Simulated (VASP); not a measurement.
# AlAs (F-43m) in VASP: notebook

The runs below take AlAs through single point, with PBE.

Everything below comes from runs of VASP 6.6.1. Logs are shortened: lines on timing, memory, paths and dates and some standing lists are left out, and cuts for length are marked.

### Step 1. The cell of the first run

It takes space group F-43m (No. 216, cubic). The conventional cell has a = 5.661 Å, b = 5.661 Å, c = 5.661 Å, α = 90.00°, β = 90.00°, γ = 90.00°. Within 3.2 Å of Al (site symmetry -43m) lie 4 As at 2.45 Å. Within 3.2 Å of As (site symmetry -43m) lie 4 Al at 2.45 Å.

### Step 2. Single point, PBE

INCAR

```
ALGO     = Normal         # electronic algorithm
EDIFF    = 1E-6           # SCF threshold, eV
ENCUT    = 500            # plane-wave cutoff, eV
GGA      = PE             # functional
GGA_COMPAT= False        
ISIF     = 2              # what is computed and relaxed
ISMEAR   = 0              # smearing method
LASPH    = True           # aspherical terms in the spheres
LCHARG   = False          # write CHGCAR
LREAL    = False          # projectors in reciprocal space
LWAVE    = False          # write WAVECAR
NBANDS   = 11             # bands
NELM     = 120            # most SCF steps
PREC     = Accurate       # precision mode
SIGMA    = 0.1            # smearing width, eV
```

KPOINTS

```
k-points
0
Gamma
  6 6 6
```

POSCAR

```
AlAs
1.0
    0.0000000000      2.8304000000      2.8304000000
    2.8304000000      0.0000000000      2.8304000000
    2.8304000000      2.8304000000      0.0000000000
Al As
1 1
Direct
    0.0000000000      0.0000000000      0.0000000000
    0.2500000000      0.2500000000      0.2500000000
```

Potentials or basis: VASP PAW PBE potentials, release 64 (Al, As).

Command:

```
> cat potpaw_PBE.64/Al/POTCAR potpaw_PBE.64/As/POTCAR > POTCAR
> mpirun -np 1 vasp_std > vasp.out
```

OUTCAR:

```text
EDIFF = 1E-6
   ENCUT = 500
   GGA = PE
   ISIF = 2
   ISMEAR = 0
   LASPH = True
   LREAL = False
   NELM = 120
   PREC = Accurate

 ion  position               nearest neighbor table
   1  0.000  0.000  0.000-   2 2.45   2 2.45   2 2.45   2 2.45
   2  0.250  0.250  0.250-   1 2.45   1 2.45   1 2.45   1 2.45

  LATTYP: Found a face centered cubic cell.
 ALAT       =     5.6608000000

  Lattice vectors:

 A1 = (   0.0000000000,   2.8304000000,   2.8304000000)
 A2 = (   2.8304000000,   0.0000000000,   2.8304000000)
 A3 = (   2.8304000000,   2.8304000000,   0.0000000000)

Analysis of symmetry for initial positions (statically):
=====================================================================
 Subroutine PRICEL returns:
 Original cell was already a primitive cell.

 Routine SETGRP: Setting up the symmetry group for a
 face centered cubic supercell.

 Subroutine GETGRP returns: Found 24 space group operations
 (whereof 24 operations were pure point group operations)
 out of a pool of 48 trial point group operations.

The static configuration has the point symmetry T_d .

Analysis of symmetry for dynamics (positions and initial velocities):
=====================================================================
 Subroutine PRICEL returns:
 Original cell was already a primitive cell.

 Routine SETGRP: Setting up the symmetry group for a
 face centered cubic supercell.

 Subroutine GETGRP returns: Found 24 space group operations
 (whereof 24 operations were pure point group operations)
 out of a pool of 48 trial point group operations.

The dynamic configuration has the point symmetry T_d .

 Subroutine INISYM returns: Found 24 space group operations
 (whereof 24 operations are pure point group operations),
 and found     1 'primitive' translations

----------------------------------------------------------------------------------------

                                     Primitive cell

  volume of cell :      45.3496

  direct lattice vectors                    reciprocal lattice vectors
     0.000000000  2.830400000  2.830400000    -0.176653477  0.176653477  0.176653477
     2.830400000  0.000000000  2.830400000     0.176653477 -0.176653477  0.176653477
     2.830400000  2.830400000  0.000000000     0.176653477  0.176653477 -0.176653477

  length of vectors
     4.002790067  4.002790067  4.002790067     0.305972797  0.305972797  0.305972797

  position of ions in fractional coordinates (direct lattice)
     0.000000000  0.000000000  0.000000000
     0.250000000  0.250000000  0.250000000

  ion indices of the primitive-cell ions
   primitive index   ion index
                 1           1
                 2           2

----------------------------------------------------------------------------------------

 KPOINTS: k-points

Automatic generation of k-mesh.
 Grid dimensions read from file:
 generate k-points for:    6    6    6

 Generating k-lattice:

  Cartesian coordinates                     Fractional coordinates (reciprocal lattice)
    -0.029442246  0.029442246  0.029442246     0.166666667  0.000000000  0.000000000
     0.029442246 -0.029442246  0.029442246     0.000000000  0.166666667  0.000000000
     0.029442246  0.029442246 -0.029442246     0.000000000  0.000000000  0.166666667

  Length of vectors
     0.050995466  0.050995466  0.050995466

  Shift w.r.t. Gamma in fractional coordinates (k-lattice)
     0.000000000  0.000000000  0.000000000

 Subroutine IBZKPT returns following result:
 ===========================================

 Found     16 irreducible k-points:

 Following reciprocal coordinates:
            Coordinates               Weight
  0.000000  0.000000  0.000000      1.000000
  0.166667  0.000000  0.000000      8.000000
  0.333333  0.000000  0.000000      8.000000
  0.500000  0.000000  0.000000      4.000000
  0.166667  0.166667  0.000000      6.000000
  0.333333  0.166667  0.000000     24.000000
[... 8 lines left out ...]
 -0.333333  0.333333  0.166667     24.000000
 -0.333333  0.500000  0.166667     12.000000
   k-points           NKPTS =     16   k-points in BZ     NKDIM =     16   number of bands    NBANDS=     11
   number of dos      NEDOS =    301   number of ions     NIONS =      2
   total plane-waves  NPLWV =  27000
   dimension x,y,z NGX =    30 NGY =   30 NGZ =   30
   dimension x,y,z NGXF=    60 NGYF=   60 NGZF=   60
   ions per type =               1   1
   NGX,Y,Z   is equivalent  to a cutoff of  12.46, 12.46, 12.46 a.u.
   NGXF,Y,Z  is equivalent  to a cutoff of  24.92, 24.92, 24.92 a.u.
 SYSTEM =  unknown system
   PREC   = accura    normal or accurate (medium, high low for compatibility)
   ISTART =      0    job   : 0-new  1-cont  2-samecut
   ICHARG =      2    charge: 1-file 2-atom 10-const
   ISPIN  =      1    spin polarized calculation?
   LNONCOLLINEAR =      F non collinear calculations
   LSORBIT =      F    spin-orbit coupling
   LASPH  =      T    aspherical Exc in radial PAW
   ENCUT  =  500.0 eV  36.75 Ry    6.06 a.u.   7.30  7.30  7.30*2*pi/ulx,y,z
   NELM   =    120;   NELMIN=  2; NELMDL= -5     # of ELM steps
   EDIFF  = 0.1E-05   stopping-criterion for ELM
   LREAL  =      F    real-space projection
   EDIFFG = 0.1E-04   stopping-criterion for IOM
   NSW    =      0    number of steps for IOM
   IBRION =     -1    ionic relax: 0-MD 1-quasi-New 2-CG
   NFREE  =      0    steps in history (QN), initial steepest desc. (CG)
   ISIF   =      2    stress and relaxation
   ISYM   =      2    0-nonsym 1-usesym 2-fastsym
   POTIM  = 0.5000    time-step for ionic-motion
   TEBEG  =    0.0;   TEEND  =   0.0 temperature during run
   PSTRESS=    0.0 pullay stress
   NELECT =       8.0000    total number of electrons
   NUPDOWN=      -1.0000    fix difference up-down
   EMIN   =  10.00;   EMAX   =-10.00  energy-range for DOS
   EFERMI =   0.00;   METHOD = LEGACY
   ISMEAR =     0;   SIGMA  =   0.10  broadening in eV -4-tet -1-fermi 0-gaus
   EFERMI_NEDOS =   21; number of points for ismear=-14 and -15
   IALGO  =     38    algorithm
   IMIX   =      4    mixing-type and parameters
     AMIX     =   0.40;   BMIX     =  1.00
     AMIX_MAG =   1.60;   BMIX_MAG =  1.00
  volume/ion in A,a.u.               =      22.67       153.02
  Fermi-wavevector in a.u.,A,eV,Ry     =   0.918150  1.735052 11.469706  0.843000
  Thomas-Fermi vector in A             =   2.043199
   LORBIT       =      0    0 simple, 1 ext, 2 COOP (PROOUT), +10 PAW based schemes
   GGA     = PE    functional components
   LHFCALC =     F    Hartree Fock is set to
   AEXX    =    0.0000 exact exchange contribution
   IVDW    =     0    specifies the selected vdW correction
   LEPSILON=     F    determine dielectric tensor
   LRPA    =     F    only Hartree local field effects (RPA)
 non-spin polarized calculation
 Gauss-broadening in eV      SIGMA  =   0.10
  energy-cutoff  :      500.00
  volume of cell :       45.35
 maximum number of plane-waves:      1167
 NGX is ok and might be reduce to    30

 number of electron       8.0000000 magnetization

 Free energy of the ion-electron system (eV)
  ---------------------------------------------------
  ext. energy  EPLUGINS =         0.00000000
  ---------------------------------------------------
  free energy    TOTEN  =        -9.36289679 eV

  energy without entropy =       -9.36289679  energy(sigma->0) =       -9.36289679

 E-fermi :   4.3568     XC(G=0):  -9.0390

 val. band max:        3.8946798147   @ k =   0.0000   0.0000   0.0000
 cond. band min:       5.3260494221   @ k =   0.5000   0.5000   0.0000
 fundamental gap:      1.4313696074
 Fermi energy:         4.3568283290

 k-point     1 :       0.0000    0.0000    0.0000
  band No.  band energies     occupation
      1      -7.9702      2.00000
      2       3.8947      2.00000
      3       3.8947      2.00000
      4       3.8947      2.00000
      5       5.9549      0.00000
      6       8.1781      0.00000
      7       8.1781      0.00000
      8       8.1781      0.00000
      9      12.7632      0.00000
     10      12.9027      0.00000
     11      12.9027      0.00000

 k-point     2 :       0.1667    0.0000    0.0000
  band No.  band energies     occupation
      1      -7.7017      2.00000
      2       1.7983      2.00000
      3       3.6312      2.00000
      4       3.6312      2.00000
      5       6.7210      0.00000
      6       8.6148      0.00000
      7       8.6148      0.00000
      8       9.0896      0.00000
      9      12.1220      0.00000
     10      12.1220      0.00000
     11      13.6344      0.00000

 k-point     3 :       0.3333    0.0000    0.0000
  band No.  band energies     occupation
      1      -7.0220      2.00000
      2      -0.5994      2.00000
      3       3.2304      2.00000
      4       3.2304      2.00000
      5       6.2625      0.00000
      6       8.7529      0.00000
      7       8.7529      0.00000
      8      11.3966      0.00000
      9      12.9344      0.00000
     10      12.9344      0.00000
     11      13.2622      0.00000

 k-point     4 :       0.5000    0.0000    0.0000
  band No.  band energies     occupation
      1      -6.5481      2.00000
      2      -1.6797      2.00000
      3       3.0686      2.00000
      4       3.0686      2.00000
      5       6.0358      0.00000
      6       8.5710      0.00000
      7       8.5710      0.00000
      8      11.6431      0.00000
      9      15.0899      0.00000
     10      15.4523      0.00000
     11      15.4523      0.00000
[... 127 lines left out ...]
 k-point    14 :       0.5000    0.3333    0.1667
  band No.  band energies     occupation
      1      -6.4952      2.00000
      2      -0.7465      2.00000
      3       1.1719      2.00000
      4       2.2456      2.00000
      5       7.5605      0.00000
      6       8.4430      0.00000
      7       9.0475      0.00000
      8      11.8157      0.00000
      9      13.1616      0.00000
     10      14.5938      0.00000
     11      16.9066      0.00000

 k-point    15 :      -0.3333    0.3333    0.1667
  band No.  band energies     occupation
      1      -6.1338      2.00000
      2      -1.2323      2.00000
      3       0.7200      2.00000
      4       1.8657      2.00000
      5       7.8258      0.00000
      6       8.4801      0.00000
      7      10.6044      0.00000
      8      11.3010      0.00000
      9      12.2436      0.00000
     10      15.3795      0.00000
     11      16.6682      0.00000

 k-point    16 :      -0.3333    0.5000    0.1667
  band No.  band energies     occupation
      1      -5.9726      2.00000
      2      -1.3028      2.00000
      3       0.9569      2.00000
      4       1.2032      2.00000
      5       7.0634      0.00000
      6       8.0064      0.00000
      7      11.0181      0.00000
      8      11.7182      0.00000
      9      14.4878      0.00000
     10      16.1881      0.00000
     11      16.4652      0.00000

------------------------ aborting loop because EDIFF is reached ----------------------------------------

  FORCE on cell =-STRESS in cart. coord.  units (eV):
  Direction    XX          YY          ZZ          XY          YZ          ZX
  --------------------------------------------------------------------------------------
  -------------------------------------------------------------------------------------
  Total        0.7896219      0.7896219      0.7896219      0.0000000      0.0000000      0.0000000
  in kB       27.8969241     27.8969241     27.8969241      0.0000000      0.0000000      0.0000000
  external PRESSURE =      27.8969241 kB  Pullay stress =       0.0000000 kB

 VOLUME and BASIS-vectors are now :
 -----------------------------------------------------------------------------
  energy-cutoff  :      500.00
  volume of cell :       45.35
      direct lattice vectors                 reciprocal lattice vectors
     0.000000000  2.830400000  2.830400000    -0.176653477  0.176653477  0.176653477
     2.830400000  0.000000000  2.830400000     0.176653477 -0.176653477  0.176653477
     2.830400000  2.830400000  0.000000000     0.176653477  0.176653477 -0.176653477

 POSITION                                       TOTAL-FORCE (eV/Angst)
 -----------------------------------------------------------------------------------
      0.00000      0.00000      0.00000        -0.000000      0.000000      0.000000
      1.41520      1.41520      1.41520         0.000000     -0.000000     -0.000000
 -----------------------------------------------------------------------------------
    total drift:                               -0.000000     -0.000000     -0.000000

  FREE ENERGIE OF THE ION-ELECTRON SYSTEM (eV)
  ---------------------------------------------------
  free  energy   TOTEN  =        -9.3628967890 eV

  energy  without entropy=       -9.3628967890  energy(sigma->0) =       -9.36289679
```

Run time: 13 s. Hardware: 1 thread of Intel Xeon 8259CL, shared host; peak memory 0.16 GiB.

What came out:

* Free energy: -9.3629 eV
* Pressure: 2.8 GPa
* Band gap on the k mesh: 1.43 eV (least direct gap 2.06 eV)

Levels at points of the mesh, in eV from the valence-band top:
```csv
k point,band 1,band 2,band 3,band 4,band 5,band 6,band 7,band 8,band 9
"(0.00, 0.00, 0.00)",-11.86,0.00,0.00,0.00,2.06,4.28,4.28,4.28,8.87
"(0.50, 0.00, 0.00)",-10.44,-5.57,-0.83,-0.83,2.14,4.68,4.68,7.75,11.20
"(0.50, 0.50, 0.00)",-9.89,-5.43,-2.18,-2.18,1.43,2.29,10.33,10.33,11.78
```

### Step 3. Single point, PBE

This run uses another cell than the first one, of 23.50 Å³/atom.

INCAR

```
SYSTEM = AlAs
PREC = Accurate ; ENCUT = 500
EDIFF = 1E-6 ; ISMEAR = 0
SIGMA = 0.01 ; LREAL = .False.
LASPH = .True. ; NELM = 120
ALGO = Normal ; ISIF = 2
LWAVE = .False. ; LCHARG = .True.
GGA = PE ; LELF = .True.
LVHAR = .True. ; NBANDS = 11
GGA_COMPAT = .False.
```

KPOINTS

```
Automatic mesh
0
Gamma
  8 8 8
  0 0 0
```

POSCAR

```
AlAs
1.0
    0.0000000000      2.8641712020      2.8641712020
    2.8641712020      0.0000000000      2.8641712020
    2.8641712020      2.8641712020      0.0000000000
Al As
1 1
Direct
    0.0000000000      0.0000000000      0.0000000000
    0.2500000000      0.2500000000      0.2500000000
```

Potentials or basis: VASP PAW PBE potentials, release 64 (Al, As).

Command:

```
> cat potpaw_PBE.64/Al/POTCAR potpaw_PBE.64/As/POTCAR > POTCAR
> mpirun -np 1 vasp_std > vasp.out
```

Wall time 16 s (1 thread of Intel Xeon 8259CL, shared host); peak memory 0.17 GiB.

Results (log left out):

- Free energy: -9.3880 eV
- Pressure: 0.2 GPa
- Band gap on the k mesh: 1.49 eV (least direct gap 1.78 eV)

Levels at points of the mesh, in eV from the valence-band top:
| k point | band 1 | band 2 | band 3 | band 4 | band 5 | band 6 | band 7 | band 8 | band 9 |
| --- | --- | --- | --- | --- | --- | --- | --- | --- | --- |
| (0.00, 0.00, 0.00) | -11.67 | 0.00 | 0.00 | 0.00 | 1.78 | 4.23 | 4.23 | 4.23 | 8.68 |
| (0.50, 0.00, 0.00) | -10.33 | -5.42 | -0.80 | -0.80 | 2.01 | 4.65 | 4.65 | 7.68 | 10.91 |
| (0.50, 0.50, 0.00) | -9.81 | -5.31 | -2.10 | -2.10 | 1.49 | 2.29 | 10.06 | 10.06 | 11.39 |

A k mesh can miss the band edges.
